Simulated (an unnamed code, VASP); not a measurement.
LiF: VASP beside the unnamed code

```xyz
4
Lattice="3.6286 0.0000 0.0000 -1.8143 3.1425 0.0000 0.0000 0.0000 5.3723" Properties=species:S:1:pos:R:3 pbc="T T T"
Li    1.8143    1.0475    4.7569
Li    0.0000    2.0950    2.0708
F     1.8143    1.0475    2.6300
F     0.0000    2.0950    5.3161
```

Alike in both runs: task single point; functional PBE; k mesh 6 × 6 × 4; occupations gaussian, width 0.1 eV; no spin polarisation.

|  | VASP | unnamed code |
| --- | --- | --- |
| version | VASP 6.6.1 | unnamed code |
| potentials or method | VASP PAW PBE potentials, release 64 (Li_sv, F) | scalar-relativistic, plane waves, PAW |
| plane-wave cutoff (eV) | 750 | 420 |
| valence electrons in the cell | 20 | 20 |

VASP gave:

- gap on the k mesh at the Fermi level (eV): 5.85
- least direct gap on the mesh (eV): 5.85
- pressure (GPa): -9.5
- traceless stress, the component that is largest in VASP (GPa): 1.04
- rms of the force components (eV/Å): 0.063

**Question.** What did the unnamed code give for the same quantities?

**Answer.** gap on the k mesh at the Fermi level (eV): 5.86; least direct gap on the mesh (eV): 5.86; pressure (GPa): -9.2; traceless stress, the component that is largest in VASP (GPa): 1.05; rms of the force components (eV/Å): 0.062.

Atom by atom the forces differ by 0.001 eV/Å (rms over components).

Run times:

- unnamed code: 1.7 s of wall time on 1 thread (processor not recorded), started by `dft run input.yaml --threads 1 --pin off --max-ram 1331MiB --backend cpu --events-out ev --progress --plain --runs-dir out`.

Each time is that of a single run on a shared host, so it is rough. A run may also have computed things that aren't shown. The unnamed code was a development build.
